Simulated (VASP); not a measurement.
# MoS2 in VASP: single point with PBEsol

Aim: the single point of MoS2 with PBEsol.

All numbers are computed with VASP 6.6.1; they aren't measurements. Logs are shortened: lines on timing, memory, paths and dates and some standing lists are left out, and cuts for length are marked.

## Step 1: The cell of the first run

The cell holds a sheet with vacuum, 3 atoms: a = 3.172 Å, b = 3.172 Å, c = 19.111 Å, α = 90.00°, β = 90.00°, γ = 120.00°.

## Step 2: Single point, PBEsol

INCAR

```
SYSTEM = MoS2
PREC = Accurate
ENCUT = 400
EDIFF = 1E-6
ISMEAR = 0
SIGMA = 0.03
LREAL = .FALSE.
LASPH = .TRUE.
NELM = 120
ALGO = Normal
ISIF = 2
LWAVE = .FALSE.
LCHARG = .FALSE.
LDIPOL = .TRUE.
IDIPOL = 3
DIPOL = 0.5 0.5 0.500
GGA = PS
NBANDS = 20
GGA_COMPAT = .FALSE.
NELMDL = -8
```

KPOINTS

```
Automatic mesh
0
G
  12 12 1
  0 0 0
```

POSCAR

```
MoS2
1.0
    3.1724514530      0.0000000000      0.0000000000
   -1.5862257265      2.7474235506      0.0000000000
    0.0000000000      0.0000000000     19.1113824748
S Mo
2 1
Direct
    0.6666666667      0.3333333333      0.4185987074
    0.6666666667      0.3333333333      0.5814012926
    0.3333333333      0.6666666667      0.5000000000
```

Potentials or basis: VASP PAW PBE potentials, release 64 (S, Mo_sv).

On the command line:

```console
$ cat potpaw_PBE.64/S/POTCAR potpaw_PBE.64/Mo_sv/POTCAR > POTCAR
$ mpirun -np 1 vasp_std > vasp.out
```

OUTCAR:

```text
SYSTEM = MoS2
   PREC = Accurate
   ENCUT = 400
   EDIFF = 1E-6
   ISMEAR = 0
   LREAL = .FALSE.
   LASPH = .TRUE.
   NELM = 120
   ISIF = 2
   GGA = PS
   NELMDL = -8

 ion  position               nearest neighbor table
   1  0.667  0.333  0.419-   3 2.40   3 2.40   3 2.40
   2  0.667  0.333  0.581-   3 2.40   3 2.40   3 2.40
   3  0.333  0.667  0.500-   1 2.40   2 2.40   1 2.40   2 2.40   1 2.40   2 2.40

  LATTYP: Found a hexagonal cell.
 ALAT       =     3.1724514530
 C/A-ratio  =     6.0241686147

  Lattice vectors:

 A1 = (   3.1724514530,   0.0000000000,   0.0000000000)
 A2 = (  -1.5862257265,   2.7474235506,   0.0000000000)
 A3 = (   0.0000000000,   0.0000000000,  19.1113824748)

Analysis of symmetry for initial positions (statically):
=====================================================================
 Subroutine PRICEL returns:
 Original cell was already a primitive cell.

 Routine SETGRP: Setting up the symmetry group for a
 hexagonal supercell.

 Subroutine GETGRP returns: Found 12 space group operations
 (whereof 12 operations were pure point group operations)
 out of a pool of 24 trial point group operations.

The static configuration has the point symmetry D_3h.

Analysis of symmetry for dynamics (positions and initial velocities):
=====================================================================
 Subroutine PRICEL returns:
 Original cell was already a primitive cell.

 Routine SETGRP: Setting up the symmetry group for a
 hexagonal supercell.

 Subroutine GETGRP returns: Found 12 space group operations
 (whereof 12 operations were pure point group operations)
 out of a pool of 24 trial point group operations.

The dynamic configuration has the point symmetry D_3h.

 Subroutine INISYM returns: Found 12 space group operations
 (whereof 12 operations are pure point group operations),
 and found     1 'primitive' translations

----------------------------------------------------------------------------------------

                                     Primitive cell

  volume of cell :     166.5761

  direct lattice vectors                    reciprocal lattice vectors
     3.172451453  0.000000000  0.000000000     0.315213649  0.181988685  0.000000000
    -1.586225726  2.747423551  0.000000000     0.000000000  0.363977371  0.000000000
     0.000000000  0.000000000 19.111382475     0.000000000  0.000000000  0.052324838

  length of vectors
     3.172451453  3.172451453 19.111382475     0.363977371  0.363977371  0.052324838

  position of ions in fractional coordinates (direct lattice)
     0.666666667  0.333333333  0.418598707
     0.666666667  0.333333333  0.581401293
     0.333333333  0.666666667  0.500000000

  ion indices of the primitive-cell ions
   primitive index   ion index
                 1           1
                 2           2
                 3           3

----------------------------------------------------------------------------------------

 KPOINTS: Automatic mesh

Automatic generation of k-mesh.
 Grid dimensions read from file:
 generate k-points for:   12   12    1

 Generating k-lattice:

  Cartesian coordinates                     Fractional coordinates (reciprocal lattice)
     0.026267804  0.015165724  0.000000000     0.083333333  0.000000000  0.000000000
     0.000000000  0.030331448  0.000000000     0.000000000  0.083333333  0.000000000
     0.000000000  0.000000000  0.052324838     0.000000000  0.000000000  1.000000000

  Length of vectors
     0.030331448  0.030331448  0.052324838

  Shift w.r.t. Gamma in fractional coordinates (k-lattice)
     0.000000000  0.000000000  0.000000000

 Subroutine IBZKPT returns following result:
 ===========================================

 Found     19 irreducible k-points:

 Following reciprocal coordinates:
            Coordinates               Weight
  0.000000  0.000000  0.000000      1.000000
  0.083333 -0.000000  0.000000      6.000000
  0.166667  0.000000  0.000000      6.000000
  0.250000 -0.000000  0.000000      6.000000
  0.333333 -0.000000  0.000000      6.000000
  0.416667  0.000000  0.000000      6.000000
[... 11 lines left out ...]
  0.333333  0.250000  0.000000     12.000000
  0.333333  0.333333  0.000000      2.000000
   k-points           NKPTS =     19   k-points in BZ     NKDIM =     19   number of bands    NBANDS=     20
   number of dos      NEDOS =    301   number of ions     NIONS =      3
   total plane-waves  NPLWV =  72576
   dimension x,y,z NGX =    24 NGY =   24 NGZ =  126
   dimension x,y,z NGXF=    48 NGYF=   48 NGZF=  252
   ions per type =               2   1
   NGX,Y,Z   is equivalent  to a cutoff of  12.58, 12.58, 10.96 a.u.
   NGXF,Y,Z  is equivalent  to a cutoff of  25.15, 25.15, 21.92 a.u.
 SYSTEM =  MoS2
   PREC   = accura    normal or accurate (medium, high low for compatibility)
   ISTART =      0    job   : 0-new  1-cont  2-samecut
   ICHARG =      2    charge: 1-file 2-atom 10-const
   ISPIN  =      1    spin polarized calculation?
   LNONCOLLINEAR =      F non collinear calculations
   LSORBIT =      F    spin-orbit coupling
   LASPH  =      T    aspherical Exc in radial PAW
   ENCUT  =  400.0 eV  29.40 Ry    5.42 a.u.   5.17  5.17 31.17*2*pi/ulx,y,z
   NELM   =    120;   NELMIN=  2; NELMDL= -8     # of ELM steps
   EDIFF  = 0.1E-05   stopping-criterion for ELM
   LREAL  =      F    real-space projection
   EDIFFG = 0.1E-04   stopping-criterion for IOM
   NSW    =      0    number of steps for IOM
   IBRION =     -1    ionic relax: 0-MD 1-quasi-New 2-CG
   NFREE  =      0    steps in history (QN), initial steepest desc. (CG)
   ISIF   =      2    stress and relaxation
   ISYM   =      2    0-nonsym 1-usesym 2-fastsym
   POTIM  = 0.5000    time-step for ionic-motion
   TEBEG  =    0.0;   TEEND  =   0.0 temperature during run
   PSTRESS=    0.0 pullay stress
   NELECT =      26.0000    total number of electrons
   NUPDOWN=      -1.0000    fix difference up-down
   EMIN   =  10.00;   EMAX   =-10.00  energy-range for DOS
   EFERMI =   0.00;   METHOD = LEGACY
   ISMEAR =     0;   SIGMA  =   0.03  broadening in eV -4-tet -1-fermi 0-gaus
   EFERMI_NEDOS =   21; number of points for ismear=-14 and -15
   IALGO  =     38    algorithm
   IMIX   =      4    mixing-type and parameters
     AMIX     =   0.40;   BMIX     =  1.00
     AMIX_MAG =   1.60;   BMIX_MAG =  1.00
  volume/ion in A,a.u.               =      55.53       374.70
  Fermi-wavevector in a.u.,A,eV,Ry     =   0.881445  1.665689 10.570974  0.776945
  Thomas-Fermi vector in A             =   2.001942
   LORBIT       =      0    0 simple, 1 ext, 2 COOP (PROOUT), +10 PAW based schemes
   GGA     = PS    functional components
   LHFCALC =     F    Hartree Fock is set to
   AEXX    =    0.0000 exact exchange contribution
   IVDW    =     0    specifies the selected vdW correction
   LEPSILON=     F    determine dielectric tensor
   LRPA    =     F    only Hartree local field effects (RPA)
 non-spin polarized calculation
 Gauss-broadening in eV      SIGMA  =   0.03
  energy-cutoff  :      400.00
  volume of cell :      166.58
 maximum number of plane-waves:      3045
 NGX is ok and might be reduce to    24

 dipolmoment           0.000000      0.000000      0.000000 electrons x Angstroem

 number of electron      26.0000000 magnetization

 dipolmoment           0.000000      0.000000     -0.000000 electrons x Angstroem

 Free energy of the ion-electron system (eV)
  ---------------------------------------------------
  ext. energy  EPLUGINS =         0.00000000
  ---------------------------------------------------
  free energy    TOTEN  =       -23.41271997 eV

  energy without entropy =      -23.41271997  energy(sigma->0) =      -23.41271997

 E-fermi :  -1.7431     XC(G=0):  -4.0173

 val. band max:       -1.8691515279   @ k =   0.0000   0.0000   0.0000
 cond. band min:      -0.1809660080   @ k =   0.3333   0.3333   0.0000
 fundamental gap:      1.6881855199
 Fermi energy:        -1.7431465097

 k-point     1 :       0.0000    0.0000    0.0000
  band No.  band energies     occupation
      1     -62.6061      2.00000
      2     -36.7964      2.00000
      3     -36.5712      2.00000
      4     -36.5712      2.00000
      5     -15.9873      2.00000
      6     -14.6392      2.00000
[... 12 lines left out ...]
     19       3.8763      0.00000
     20       4.3034      0.00000

 k-point     2 :       0.0833   -0.0000    0.0000
  band No.  band energies     occupation
      1     -62.6034      2.00000
      2     -36.7911      2.00000
      3     -36.5979      2.00000
      4     -36.5771      2.00000
      5     -15.8821      2.00000
      6     -14.5966      2.00000
[... 12 lines left out ...]
     19       4.0123      0.00000
     20       4.6497      0.00000

 k-point     3 :       0.1667    0.0000    0.0000
  band No.  band energies     occupation
      1     -62.5962      2.00000
      2     -36.7767      2.00000
      3     -36.6708      2.00000
      4     -36.5937      2.00000
      5     -15.5828      2.00000
      6     -14.4755      2.00000
[... 12 lines left out ...]
     19       4.4074      0.00000
     20       5.1561      0.00000

 k-point     4 :       0.2500   -0.0000    0.0000
  band No.  band energies     occupation
      1     -62.5862      2.00000
      2     -36.7693      2.00000
      3     -36.7570      2.00000
      4     -36.6165      2.00000
      5     -15.1397      2.00000
      6     -14.2976      2.00000
[... 12 lines left out ...]
     19       5.0197      0.00000
     20       5.7558      0.00000

 k-point     5 :       0.3333   -0.0000    0.0000
  band No.  band energies     occupation
      1     -62.5763      2.00000
      2     -36.8661      2.00000
      3     -36.7372      2.00000
      4     -36.6390      2.00000
      5     -14.6418      2.00000
      6     -14.1020      2.00000
[... 12 lines left out ...]
     19       5.6784      0.00000
     20       6.0298      0.00000

 k-point     6 :       0.4167    0.0000    0.0000
  band No.  band energies     occupation
      1     -62.5690      2.00000
      2     -36.9361      2.00000
      3     -36.7226      2.00000
      4     -36.6555      2.00000
      5     -14.2266      2.00000
      6     -13.9446      2.00000
[... 12 lines left out ...]
     19       5.9238      0.00000
     20       6.1297      0.00000

 k-point     7 :       0.5000   -0.0000    0.0000
  band No.  band energies     occupation
      1     -62.5663      2.00000
      2     -36.9614      2.00000
      3     -36.7173      2.00000
      4     -36.6616      2.00000
      5     -14.0597      2.00000
      6     -13.8833      2.00000
[... 12 lines left out ...]
     19       6.0102      0.00000
     20       6.4125      0.00000
[... 162 lines left out ...]
 k-point    15 :       0.3333    0.1667    0.0000
  band No.  band energies     occupation
      1     -62.5663      2.00000
      2     -36.9128      2.00000
      3     -36.7174      2.00000
      4     -36.7122      2.00000
      5     -14.0814      2.00000
      6     -13.8655      2.00000
[... 12 lines left out ...]
     19       6.8064      0.00000
     20       6.8304      0.00000

 k-point    16 :       0.4167    0.1667    0.0000
  band No.  band energies     occupation
      1     -62.5640      2.00000
      2     -36.9297      2.00000
      3     -36.7228      2.00000
      4     -36.7128      2.00000
      5     -13.9356      2.00000
      6     -13.8068      2.00000
[... 12 lines left out ...]
     19       7.2908      0.00000
     20       7.3432      0.00000

 k-point    17 :       0.2500    0.2500    0.0000
  band No.  band energies     occupation
      1     -62.5663      2.00000
      2     -36.8898      2.00000
      3     -36.7358      2.00000
      4     -36.7174      2.00000
      5     -14.0885      2.00000
      6     -13.8595      2.00000
[... 12 lines left out ...]
     19       6.5259      0.00000
     20       6.8626      0.00000

 k-point    18 :       0.3333    0.2500    0.0000
  band No.  band energies     occupation
      1     -62.5626      2.00000
      2     -36.8946      2.00000
      3     -36.7747      2.00000
      4     -36.7101      2.00000
      5     -13.8639      2.00000
      6     -13.7599      2.00000
[... 12 lines left out ...]
     19       6.3616      0.00000
     20       7.4732      0.00000

 k-point    19 :       0.3333    0.3333    0.0000
  band No.  band energies     occupation
      1     -62.5613      2.00000
      2     -36.8655      2.00000
      3     -36.8199      2.00000
      4     -36.7074      2.00000
      5     -13.7830      2.00000
      6     -13.7179      2.00000
[... 12 lines left out ...]
     19       5.7493      0.00000
     20       7.7693      0.00000

------------------------ aborting loop because EDIFF is reached ----------------------------------------

 vacuum level on the upper side and lower side of the slab       (xc-potential included)        -0.167        -0.167

  FORCE on cell =-STRESS in cart. coord.  units (eV):
  Direction    XX          YY          ZZ          XY          YZ          ZX
  --------------------------------------------------------------------------------------
  -------------------------------------------------------------------------------------
  Total       -1.1780486     -1.1780487     -0.5876203      0.0000000      0.0000000      0.0000000
  in kB      -11.3308138    -11.3308138     -5.6519022      0.0000000      0.0000000      0.0000000
  external PRESSURE =      -9.4378433 kB  Pullay stress =       0.0000000 kB

 VOLUME and BASIS-vectors are now :
 -----------------------------------------------------------------------------
  energy-cutoff  :      400.00
  volume of cell :      166.58
      direct lattice vectors                 reciprocal lattice vectors
     3.172451453  0.000000000  0.000000000     0.315213649  0.181988685  0.000000000
    -1.586225726  2.747423551  0.000000000     0.000000000  0.363977371  0.000000000
     0.000000000  0.000000000 19.111382475     0.000000000  0.000000000  0.052324838

 POSITION                                       TOTAL-FORCE (eV/Angst)
 -----------------------------------------------------------------------------------
      1.58623      0.91581      8.00000        -0.000000     -0.000000      0.152520
      1.58623      0.91581     11.11138         0.000000     -0.000000     -0.152520
     -0.00000      1.83162      9.55569        -0.000000      0.000000      0.000000
 -----------------------------------------------------------------------------------
    total drift:                                0.000000     -0.000000     -0.000000

  FREE ENERGIE OF THE ION-ELECTRON SYSTEM (eV)
  ---------------------------------------------------
  free  energy   TOTEN  =       -23.4127199725 eV

  energy  without entropy=      -23.4127199725  energy(sigma->0) =      -23.41271997

 vacuum level on the upper side and lower side of the slab         3.996         3.996
```

Wall time 87 s (1 thread of Intel Xeon (Emerald Rapids), shared host); peak memory 0.24 GiB.

What came out:

```yaml
Free_energy: -23.4127 eV
Largest_force: 0.153 eV/Å
Band_gap_on_the_k_mesh: 1.69 eV (least direct gap 1.71 eV)
```

Forces on the atoms (eV/Å):
```
S    0.000  0.000  0.153
S    0.000  0.000 -0.153
Mo   0.000  0.000  0.000
```

Caveat: the PAW data sets were made with another functional, which shifts forces and pressure a little.
